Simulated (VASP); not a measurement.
**Lu: electric field gradients with PBE**

Lu:

```
CELL_PARAMETERS angstrom
0.00000 2.40396 2.40396
2.40396 0.00000 2.40396
2.40396 2.40396 0.00000
ATOMIC_POSITIONS crystal
Lu 0.00000 0.00000 0.00000
```

This isn't the form of Lu at room conditions, which is hcp.

- Program: VASP 6.6.1
- Task: electric field gradients
- Functional: PBE
- Potentials or basis: VASP PAW PBE potentials, release 64 (Lu)
- Cutoff: 520 eV
- k mesh: 15 × 15 × 15
- Occupations: fermi-dirac, width 0.05 eV
- Spin: no spin polarisation
- Dipole correction: no
- Further INCAR settings: ALGO = Normal; EDIFF = 1e-08; NBANDS = 18

| Item | Value |
| --- | --- |
| Pressure | 2.0 GPa |
| Band gap on the k mesh | zero (an odd number of electrons rules out a gap without spin polarisation) |
| Largest electric field gradient by atom | under 0.05 V/Å² on every atom |

Levels at points of the mesh, in eV from the Fermi level:
```tsv
k point	band 9	band 10	band 11	band 12	band 13	band 14	band 15	band 16
(0.00, 0.00, 0.00)	-4.90	-4.81	-4.81	-4.81	2.30	2.30	2.30	4.81
```

Wall time 44 s on 1 thread of AMD EPYC 9R45 96-Core Processor (Zen 5), with other jobs on the host, peak memory 0.18 GiB.

Caveat: spin-orbit coupling is left out, which moves the levels of the heavy elements.
